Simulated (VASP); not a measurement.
The system is Sn2Ge.

```xyz
3
Lattice="2.9967 0.0000 0.0000 0.0000 2.9967 0.0000 0.0000 0.0000 8.9175" Properties=species:S:1:pos:R:3 pbc="T T T"
Sn    1.4983    1.4983    2.8971
Sn    1.4983    1.4983    6.0204
Ge    1.4983    1.4983    0.0000
```

The cell was generated, and may not be a known phase.

Base run:

- Program: VASP 6.6.1
- Functional: PBE
- Potentials or basis: VASP PAW PBE potentials, release 64 (Sn_d, Ge_d)
- Cutoff: 500 eV
- k mesh: 6 × 6 × 2
- Occupations: gaussian, width 0.1 eV
- Spin: no spin polarisation

Its results: band gap on the k mesh zero (bands 21 and 22 overlap by 7.23 eV); pressure -0.6 GPa; largest force 0.033 eV/Å.

The run is repeated on the same cell with these changes: k mesh from 6 × 6 × 2 to 5 × 5 × 3; occupations from gaussian, width 0.1 eV to gaussian, width 0.2 eV. What comes out?

Band gap on the k mesh zero (bands 21 and 22 overlap by 6.23 eV); pressure -0.1 GPa; largest force 0.004 eV/Å.

Caveats: some runs use coarse meshes; spin-orbit coupling is left out, which moves the levels of the heavy elements.

Cost: of two timed runs behind this (PBE single point; inputs of 3 atoms), the shorter took 28 s of wall time and the longer 51 s, on one MPI rank of AMD EPYC (Zen 4) or Intel Xeon 8481C. Launch command: `mpirun -np 1 vasp_std > vasp.out`. The hosts were shared with other jobs, which can slow a run.
